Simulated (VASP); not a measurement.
# Mn (Im-3m) in VASP: notebook

The runs below take Mn through single point, with PBE.

Everything below comes from runs of VASP 6.6.1. Logs are shortened: lines on timing, memory, paths and dates and some standing lists are left out, and cuts for length are marked.

## (1) The cell of the first run

Symmetry: Im-3m, No. 229, cubic system. The conventional cell has a = 2.806 Å, b = 2.806 Å, c = 2.806 Å, α = 90.00°, β = 90.00°, γ = 90.00°. Mn (site symmetry m-3m) has 14 Mn at 2.43 to 2.81 Å within 3.2 Å.

This isn't the form of Mn at room conditions, which is a 58-atom cubic cell.

## (2) Single point, PBE, non-collinear spin, typed start

File INCAR:

```
PREC = Accurate
ENCUT = 520
EDIFF = 1E-6
ISMEAR = 0
SIGMA = 0.1
LREAL = F
LASPH = T
NELM = 150
ALGO = Normal
ISIF = 2
LWAVE = F
LCHARG = F
LNONCOLLINEAR = T
MAGMOM = 0 0 2.8 0 0 -2.8 0 0 2.8 0 0 -2.8
LORBIT = 11
LMAXMIX = 4
GGA = PE
NBANDS = 66
```

File KPOINTS:

```
regular mesh
0
Gamma
  2 4 4
```

File POSCAR:

```
Mn
1.0
    5.6112000000      0.0000000000      0.0000000000
    0.0000000000      2.8056000000      0.0000000000
    0.0000000000      0.0000000000      2.8056000000
Mn
4
Direct
    0.0000000000      0.0000000000      0.0000000000
    0.2500000000      0.5000000000      0.5000000000
    0.5000000000      0.0000000000      0.0000000000
    0.7500000000      0.5000000000      0.5000000000
```

Potentials or basis: VASP PAW PBE potentials, release 64 (Mn_pv).

Started as:

```bash
$ cat potpaw_PBE.64/Mn_pv/POTCAR > POTCAR
$ mpirun -np 1 vasp_ncl > vasp.out
```

OUTCAR:

```text
PREC = Accurate
   ENCUT = 520
   EDIFF = 1E-6
   ISMEAR = 0
   LREAL = F
   LASPH = T
   NELM = 150
   ISIF = 2
   LNONCOLLINEAR = T
   LORBIT = 11
   GGA = PE

 ion  position               nearest neighbor table
   1  0.000  0.000  0.000-   2 2.43   4 2.43   2 2.43   4 2.43   2 2.43   4 2.43   2 2.43   4 2.43
                             3 2.81   3 2.81
   2  0.250  0.500  0.500-   1 2.43   3 2.43   1 2.43   3 2.43   1 2.43   3 2.43   1 2.43   3 2.43
                             4 2.81   4 2.81
   3  0.500  0.000  0.000-   2 2.43   4 2.43   2 2.43   4 2.43   2 2.43   4 2.43   2 2.43   4 2.43
                             1 2.81   1 2.81
   4  0.750  0.500  0.500-   1 2.43   3 2.43   1 2.43   3 2.43   1 2.43   3 2.43   1 2.43   3 2.43
                             2 2.81   2 2.81

  LATTYP: Found a simple tetragonal cell.
 ALAT       =     2.8056000000
 C/A-ratio  =     2.0000000000

  Lattice vectors:

 A1 = (   0.0000000000,   2.8056000000,   0.0000000000)
 A2 = (   0.0000000000,   0.0000000000,   2.8056000000)
 A3 = (   5.6112000000,   0.0000000000,   0.0000000000)

Analysis of symmetry for initial positions (statically):
=====================================================================
 Subroutine PRICEL returns following result:

  LATTYP: Found a body centered cubic cell.
 ALAT       =     2.8056000000

  Lattice vectors:

 A1 = (   1.4028000000,   1.4028000000,  -1.4028000000)
 A2 = (  -1.4028000000,   1.4028000000,   1.4028000000)
 A3 = (   1.4028000000,  -1.4028000000,   1.4028000000)
[... 6 lines left out ...]
 Subroutine GETGRP returns: Found 16 space group operations
 (whereof 16 operations were pure point group operations)
 out of a pool of 16 trial point group operations.

The static configuration has the point symmetry D_4h.

Analysis of symmetry for dynamics (positions and initial velocities):
=====================================================================
 Subroutine PRICEL returns following result:

  LATTYP: Found a body centered cubic cell.
 ALAT       =     2.8056000000

  Lattice vectors:

 A1 = (   1.4028000000,   1.4028000000,  -1.4028000000)
 A2 = (  -1.4028000000,   1.4028000000,   1.4028000000)
 A3 = (   1.4028000000,  -1.4028000000,   1.4028000000)
[... 6 lines left out ...]
 Subroutine GETGRP returns: Found 16 space group operations
 (whereof 16 operations were pure point group operations)
 out of a pool of 16 trial point group operations.

The dynamic configuration has the point symmetry D_4h.

Analysis of structural, dynamic, and magnetic symmetry:
=====================================================================
 Subroutine PRICEL returns following result:

  LATTYP: Found a simple cubic cell.
 ALAT       =     2.8056000000

  Lattice vectors:

 A1 = (   2.8056000000,   0.0000000000,   0.0000000000)
 A2 = (   0.0000000000,   2.8056000000,   0.0000000000)
 A3 = (   0.0000000000,   0.0000000000,   2.8056000000)
[... 6 lines left out ...]
 Subroutine GETGRP returns: Found  8 space group operations
 (whereof  4 operations were pure point group operations)
 out of a pool of 16 trial point group operations.

The overall configuration has the point symmetry C_2h.
 The point group associated with its full space group is D_2h.

 Subroutine INISYM returns: Found  8 space group operations
 (whereof  4 operations are pure point group operations),
 and found     2 'primitive' translations

----------------------------------------------------------------------------------------

                                     Primitive cell

  volume of cell :      22.0840

  direct lattice vectors                    reciprocal lattice vectors
     2.805600000  0.000000000  0.000000000     0.356429997  0.000000000  0.000000000
     0.000000000  2.805600000  0.000000000     0.000000000  0.356429997  0.000000000
[... 42 lines left out ...]
  0.000000  0.000000  0.000000      1.000000
  0.500000  0.000000  0.000000      1.000000
  0.000000  0.250000  0.000000      2.000000
  0.000000  0.000000  0.250000      2.000000
  0.500000  0.250000  0.000000      2.000000
  0.500000  0.000000  0.250000      2.000000
[... 10 lines left out ...]
  0.000000  0.500000  0.500000      1.000000
  0.500000  0.500000  0.500000      1.000000
   k-points           NKPTS =     18   k-points in BZ     NKDIM =     18   number of bands    NBANDS=     66
   number of dos      NEDOS =    301   number of ions     NIONS =      4
   total plane-waves  NPLWV =  24192
   dimension x,y,z NGX =    42 NGY =   24 NGZ =   24
   dimension x,y,z NGXF=    84 NGYF=   48 NGZF=   48
   ions per type =               4
   NGX,Y,Z   is equivalent  to a cutoff of  12.44, 14.22, 14.22 a.u.
   NGXF,Y,Z  is equivalent  to a cutoff of  24.89, 28.44, 28.44 a.u.
 SYSTEM =  unknown system
   PREC   = accura    normal or accurate (medium, high low for compatibility)
   ISTART =      0    job   : 0-new  1-cont  2-samecut
   ICHARG =      2    charge: 1-file 2-atom 10-const
   ISPIN  =      1    spin polarized calculation?
   LNONCOLLINEAR =      T non collinear calculations
   LSORBIT =      F    spin-orbit coupling
   LASPH  =      T    aspherical Exc in radial PAW
   ENCUT  =  520.0 eV  38.22 Ry    6.18 a.u.  10.43  5.22  5.22*2*pi/ulx,y,z
   NELM   =    150;   NELMIN=  2; NELMDL= -5     # of ELM steps
   EDIFF  = 0.1E-05   stopping-criterion for ELM
   LREAL  =      F    real-space projection
[... 7 lines left out ...]
   TEBEG  =    0.0;   TEEND  =   0.0 temperature during run
   PSTRESS=    0.0 pullay stress
   NELECT =      52.0000    total number of electrons
   NUPDOWN=      -1.0000    fix difference up-down
   EMIN   =  10.00;   EMAX   =-10.00  energy-range for DOS
   EFERMI =   0.00;   METHOD = LEGACY
   ISMEAR =     0;   SIGMA  =   0.10  broadening in eV -4-tet -1-fermi 0-gaus
   EFERMI_NEDOS =   21; number of points for ismear=-14 and -15
   IALGO  =     38    algorithm
   IMIX   =      4    mixing-type and parameters
     AMIX     =   0.40;   BMIX     =  1.00
     AMIX_MAG =   1.60;   BMIX_MAG =  1.00
  volume/ion in A,a.u.               =      11.04        74.52
  Fermi-wavevector in a.u.,A,eV,Ry     =   1.728649  3.266673 40.657309  2.988228
  Thomas-Fermi vector in A             =   2.803544
   LORBIT       =     11    0 simple, 1 ext, 2 COOP (PROOUT), +10 PAW based schemes
   GGA     = PE    functional components
   LHFCALC =     F    Hartree Fock is set to
   AEXX    =    0.0000 exact exchange contribution
   IVDW    =     0    specifies the selected vdW correction
   LEPSILON=     F    determine dielectric tensor
   LRPA    =     F    only Hartree local field effects (RPA)
 Gauss-broadening in eV      SIGMA  =   0.10
  energy-cutoff  :      520.00
  volume of cell :       44.17
 maximum number of plane-waves:      2420
 NGX is ok and might be reduce to    42

 number of electron      52.0000043 magnetization       0.0000000      0.0000000      0.0000000

 number of electron      52.0000044 magnetization       0.0000000     -0.0000000      0.0000000

 number of electron      52.0000038 magnetization      -0.0000000     -0.0000000     -0.0000000

 number of electron      52.0000038 magnetization      -0.0000000      0.0000000     -0.0000000

 Free energy of the ion-electron system (eV)
  ---------------------------------------------------
  ext. energy  EPLUGINS =         0.00000000
  ---------------------------------------------------
  free energy    TOTEN  =       -35.24890145 eV

  energy without entropy =      -35.19457412  energy(sigma->0) =      -35.22173779

 E-fermi :  10.5765     XC(G=0): -13.8465

 val. band max:       10.5246836995   @ k =   0.5000   0.0000   0.2500
 cond. band min:      10.5803563794   @ k =   0.5000   0.2500   0.0000
 fundamental gap:      0.0556726800
 Fermi energy:        10.5765075748

 k-point     1 :       0.0000    0.0000    0.0000
  band No.  band energies     occupation
      1     -37.9316      1.00000
      2     -37.9316      1.00000
      3     -37.9314      1.00000
      4     -37.9314      1.00000
      5     -37.9313      1.00000
      6     -37.9313      1.00000
[... 1195 lines left out ...]
     63      11.1953      0.00000
     64      11.1953      0.00000
 [bands above 64 left out]

------------------------ aborting loop because EDIFF is reached ----------------------------------------

  FORCE on cell =-STRESS in cart. coord.  units (eV):
  Direction    XX          YY          ZZ          XY          YZ          ZX
  --------------------------------------------------------------------------------------
  -------------------------------------------------------------------------------------
  Total       -1.7894619     -1.7904391     -1.7902187      0.0000000      0.0000000      0.0000000
  in kB      -64.9121199    -64.9475677    -64.9395717      0.0000000      0.0000000      0.0000000
  external PRESSURE =     -64.9330864 kB  Pullay stress =       0.0000000 kB

 VOLUME and BASIS-vectors are now :
 -----------------------------------------------------------------------------
  energy-cutoff  :      520.00
  volume of cell :       44.17
      direct lattice vectors                 reciprocal lattice vectors
     5.611200000  0.000000000  0.000000000     0.178214999  0.000000000  0.000000000
     0.000000000  2.805600000  0.000000000     0.000000000  0.356429997  0.000000000
     0.000000000  0.000000000  2.805600000     0.000000000  0.000000000  0.356429997

 POSITION                                       TOTAL-FORCE (eV/Angst)
 -----------------------------------------------------------------------------------
      0.00000      0.00000      0.00000         0.000000     -0.000000     -0.000000
      1.40280      1.40280      1.40280         0.000000      0.000000      0.000000
      2.80560      0.00000      0.00000        -0.000000      0.000000     -0.000000
      4.20840      1.40280      1.40280         0.000000     -0.000000      0.000000
 -----------------------------------------------------------------------------------
    total drift:                                0.000000      0.000000      0.000000

  FREE ENERGIE OF THE ION-ELECTRON SYSTEM (eV)
  ---------------------------------------------------
  free  energy   TOTEN  =       -35.2489014516 eV

  energy  without entropy=      -35.1945741213  energy(sigma->0) =      -35.22173779

 total charge

# of ion       s       p       d       tot
------------------------------------------
    1        0.408   6.371   5.153  11.931
    2        0.408   6.371   5.153  11.931
    3        0.408   6.371   5.153  11.931
    4        0.408   6.371   5.153  11.931
--------------------------------------------------
tot          1.631  25.483  20.613  47.726

 magnetization (x)

# of ion       s       p       d       tot
------------------------------------------
    1        0.000  -0.000  -0.000  -0.000
    2       -0.000  -0.000   0.000   0.000
    3        0.000  -0.000   0.000   0.000
    4       -0.000  -0.000  -0.000  -0.000
--------------------------------------------------
tot         -0.000  -0.000   0.000   0.000

 magnetization (y)

# of ion       s       p       d       tot
------------------------------------------
    1        0.000  -0.000   0.000   0.000
    2        0.000   0.000  -0.000  -0.000
    3        0.000  -0.000   0.000   0.000
    4        0.000   0.000  -0.000  -0.000
--------------------------------------------------
tot          0.000  -0.000   0.000  -0.000

 magnetization (z)

# of ion       s       p       d       tot
------------------------------------------
    1       -0.000  -0.000  -0.008  -0.008
    2        0.000   0.000   0.008   0.008
    3       -0.000  -0.000  -0.008  -0.008
    4        0.000   0.000   0.008   0.008
--------------------------------------------------
tot          0.000   0.000   0.000   0.000
```

Run time: 5.1 min. Hardware: 1 thread of AMD EPYC 9R45 (Zen 5), shared host; peak memory 0.28 GiB.

Results:

```yaml
Free_energy: -35.2489 eV
Pressure: -6.5 GPa
Band_gap_on_the_k_mesh: zero (bands 52 and 53 overlap by 0.69 eV)
Net_moment: 0.00 μB per cell
Valence_electrons_inside_the_program's_atomic_spheres: Mn 11.93
```

Levels at points of the mesh, in eV from the Fermi level:
| k point | band 50 | band 51 | band 52 | band 53 | band 54 | band 55 |
| --- | --- | --- | --- | --- | --- | --- |
| (0.00, 0.00, 0.00) | -1.09 | -1.09 | -1.09 | -0.11 | -0.11 | -0.10 |
| (0.50, 0.00, 0.00) | -0.50 | -0.50 | -0.50 | 0.31 | 0.31 | 0.31 |
| (0.00, 0.50, 0.00) | -0.11 | -0.10 | -0.10 | 0.29 | 0.29 | 0.29 |
| (0.00, 0.00, 0.50) | -0.11 | -0.10 | -0.10 | 0.29 | 0.29 | 0.29 |
| (0.50, 0.50, 0.00) | -0.20 | -0.20 | -0.20 | -0.20 | -0.20 | -0.20 |
| (0.50, 0.00, 0.50) | -0.20 | -0.20 | -0.20 | -0.20 | -0.20 | -0.20 |
| (0.00, 0.50, 0.50) | 0.50 | 0.50 | 0.50 | 0.58 | 0.58 | 0.59 |
| (0.50, 0.50, 0.50) | 0.45 | 0.45 | 0.45 | 0.46 | 0.46 | 0.46 |

Moments on the atoms (μB; x, y, z):
```
Mn   0.00  0.00 -0.01
Mn   0.00  0.00  0.01
Mn   0.00  0.00 -0.01
Mn   0.00  0.00  0.01
```

Caveat: the k points lie up to 0.56 Å⁻¹ apart, too coarse for converged energies and pressures of a metal.

## (3) Single point, PBE, non-collinear spin, typed start

File INCAR:

```
PREC     = Accurate       # precision mode
ENCUT    = 520            # plane-wave cutoff, eV
EDIFF    = 1E-7           # SCF threshold, eV
ISMEAR   = 0              # smearing method
SIGMA    = 0.1            # smearing width, eV
LREAL    = False          # projectors in reciprocal space
LASPH    = True           # aspherical terms in the spheres
NELM     = 150            # most SCF steps
ALGO     = Normal         # electronic algorithm
ISIF     = 2              # what is computed and relaxed
LWAVE    = False          # write WAVECAR
LCHARG   = False          # write CHGCAR
LNONCOLLINEAR= True           # non-collinear magnetism
MAGMOM   = 0 0 2.8 0 0 2.8 0 0 2.8 0 0 2.8 # initial moments
LORBIT   = 11             # projections on sites
LMAXMIX  = 4              # l up to which the mixer works
GGA      = PE             # functional
NBANDS   = 66             # bands
```

File KPOINTS:

```
Automatic mesh
0
Gamma
  2 4 4
```

POSCAR is that of step 2.

Potentials or basis: VASP PAW PBE potentials, release 64 (Mn_pv).

Started as:

```bash
$ cat potpaw_PBE.64/Mn_pv/POTCAR > POTCAR
$ mpirun -np 1 vasp_ncl > vasp.out
```

Wall time 3.3 min (1 thread of AMD EPYC 9R45 (Zen 5), shared host); peak memory 0.28 GiB.

The run converged. Its results:

```yaml
Free_energy: -35.4913 eV
Pressure: -2.0 GPa
Band_gap_on_the_k_mesh: zero (bands 52 and 53 overlap by 0.53 eV)
Net_moment: 4.00 μB per cell
Valence_electrons_inside_the_program's_atomic_spheres: Mn 11.94
```

Levels at points of the mesh, in eV from the Fermi level:
```csv
k point,band 48,band 49,band 50,band 51,band 52,band 53,band 54,band 55,band 56,band 57
"(0.00, 0.00, 0.00)",-0.97,-0.51,-0.51,-0.51,-0.51,-0.32,-0.32,-0.12,-0.12,0.53
"(0.50, 0.00, 0.00)",-0.88,-0.54,-0.54,0.11,0.11,0.11,0.11,0.17,0.17,0.33
"(0.00, 0.50, 0.00)",-0.51,-0.32,-0.32,-0.07,-0.07,0.16,0.16,0.53,0.53,0.58
"(0.00, 0.00, 0.50)",-0.51,-0.32,-0.32,-0.07,-0.07,0.16,0.16,0.53,0.53,0.57
"(0.50, 0.50, 0.00)",-1.47,-0.49,-0.49,-0.49,-0.49,0.53,0.53,0.53,0.53,0.92
"(0.50, 0.00, 0.50)",-1.47,-0.49,-0.49,-0.49,-0.49,0.53,0.53,0.53,0.53,0.92
"(0.00, 0.50, 0.50)",0.16,0.21,0.21,0.21,0.21,0.58,0.58,0.70,0.70,1.10
"(0.50, 0.50, 0.50)",-1.17,0.07,0.07,0.07,0.07,0.18,0.18,0.18,0.18,1.30
```

Moments on the atoms (μB; x, y, z):
```
Mn  0.00 0.00 1.00
Mn  0.00 0.00 1.00
Mn  0.00 0.00 1.00
Mn  0.00 0.00 1.00
```

Caveat: the k points lie up to 0.56 Å⁻¹ apart, too coarse for converged energies and pressures of a metal.

The gap in the log of VASP goes by the Fermi energy; the results here count the filled bands.